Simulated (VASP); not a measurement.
A run of VASP 6.6.1 is set up as follows.

The input POSCAR:

```
P
1.0
   -1.6238496414      2.4145584358      1.9333019012
    1.6238496414     -2.4145584358      1.9333019012
    1.6238496414      2.4145584358     -1.9333019012
P
2
Direct
    0.8033091100      0.0533091100      0.7500000000
    0.1966908900      0.9466908900      0.2500000000
```

The input INCAR.step1:

```
  PREC = Accurate
  ENCUT = 520
  ISMEAR = 0
  SIGMA = 0.15
  LREAL = F
  LASPH = T
  NELM = 100
  NBANDS = 12
  GGA = PE
  ALGO = Normal
  EDIFF = 1E-4
  LWAVE = T
  LCHARG = F
```

Contents of INCAR.step2:

```
  PREC = Accurate
  ENCUT = 520
  EDIFF = 1E-7
  ISMEAR = 0
  SIGMA = 0.15
  LREAL = F
  LASPH = T
  NELM = 100
  ALGO = Normal
  ISIF = 2
  LWAVE = F
  LCHARG = F
  METAGGA = R2SCAN
  LMIXTAU = T
  NBANDS = 12
  ISTART = 1
```

Contents of KPOINTS:

```
Automatic mesh
0
Gamma
  18 18 18
```

Potentials or basis: VASP PAW PBE potentials, release 64 (P).

Run with:

```sh
$ cat potpaw_PBE.64/P/POTCAR > POTCAR
$ cp INCAR.step1 INCAR
$ mpirun -np 1 vasp_std > vasp.out
$ cp INCAR.step2 INCAR
$ mpirun -np 1 vasp_std > vasp.out
```

(1) Estimate the pressure.

(2) What does it give for the largest force?

(3) Estimate the band gap on the k mesh.

## Answers

(1) 6.7 GPa.

(2) 0.008 eV/Å.

(3) zero (bands 5 and 6 overlap by 0.96 eV).

Caveat: the cell differs from its parent crystal (strain -0.040 along x and y, +0.040 along z); the stress differs along the axes, from -2 to 12 GPa; the PAW data sets were made with another functional, which shifts forces and pressure a little.

Time and hardware: the r2SCAN single point behind this (2 atoms in its input) took 17 min of wall time on one MPI rank of Intel Xeon 6975P-C (Granite Rapids). The host was shared with other jobs.
